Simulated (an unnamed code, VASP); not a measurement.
# One calculation of CdBr2, two programs

Contents of POSCAR:

```
CdBr2
1.0
    0.0000000000      3.4704294210      3.4704294210
    3.5398380094      0.0000000000      3.4704294210
    3.5398380094      3.4704294210      0.0000000000
Cd Br
1 2
Direct
    0.0000000000      0.0000000000      0.0000000000
    0.2500000000      0.2500000000      0.2500000000
    0.7500000000      0.7500000000      0.7500000000
```

Contents of INCAR.step1:

```
SYSTEM = CdBr2
PREC = Accurate
ENCUT = 520
EDIFF = 1E-5
ISMEAR = 0
SIGMA = 0.01
LREAL = .FALSE.
LASPH = .TRUE.
NELM = 60
ALGO = Normal
ISIF = 2
LWAVE = .TRUE.
LCHARG = .FALSE.
NBANDS = 20
GGA = PE
```

Contents of INCAR.step2:

```
SYSTEM = CdBr2
PREC = Accurate
ENCUT = 520
EDIFF = 1E-6
ISMEAR = 0
SIGMA = 0.01
LREAL = .FALSE.
LASPH = .TRUE.
NELM = 60
ALGO = Normal
ISIF = 2
LWAVE = .FALSE.
LCHARG = .FALSE.
GGA = PE
LHFCALC = .TRUE.
HFSCREEN = 0.2079
PRECFOCK = Normal
NBANDS = 20
ISTART = 1
```

KPOINTS

```
regular mesh
0
G
  4 4 4
  0 0 0
```

Input for the unnamed code:

```yaml
crystal:
  lattice:
    - [0.0, 3.470429421, 3.470429421]
    - [3.5398380094, 0.0, 3.470429421]
    - [3.5398380094, 3.470429421, 0.0]
  atoms:
    - { symbol: Cd, position: [0.0, 0.0, 0.0] }
    - { symbol: Br, position: [0.25, 0.25, 0.25] }
    - { symbol: Br, position: [0.75, 0.75, 0.75] }
kpoints:
  mp_grid: { grid: [4, 4, 4] }
  band_path:
    path:
      - [0.0, 0.0, 0.0]
      - [0.5, 0.0, 0.5]
      - [0.625, 0.25, 0.625]
      - [0.375, 0.375, 0.75]
      - [0.5, 0.5, 0.5]
      - [0.5, 0.25, 0.75]
    npoints: 1
hamiltonian:
  xc: hse06
scf:
  occupations: { method: fixed }
  n_extra_bands: 4
output:
  forces: true
  stress: true
  eigenvalues: true
```

Change from the starting cell: uniaxial x strain +2.0%.

Alike in both runs: task single point; functional HSE06; k mesh 4 × 4 × 4; no spin polarisation.

```csv
,VASP,unnamed code
version,VASP 6.6.1,unnamed code
potentials or method,"VASP PAW PBE potentials, release 64 (Cd, Br)","plane waves, PAW"
plane-wave cutoff (eV),520,420
occupations,"gaussian, width 0.01 eV",fixed
valence electrons in the cell,26,34
```

```csv
,VASP,unnamed code,unnamed code less VASP
gap on the k mesh at the Fermi level (eV),1.27,1.29,+0.019
pressure (GPa),-0.7,-0.8,-0.08
"traceless stress, the component that is largest in VASP (GPa)",-1.16,-1.16,-0.005
```

VASP's potentials hold 26 valence electrons a cell and the unnamed code's 34, so a difference there can come from the potentials and not from the codes. The unnamed code's warnings: stress exchange threshold loose, stress scf threshold loose.
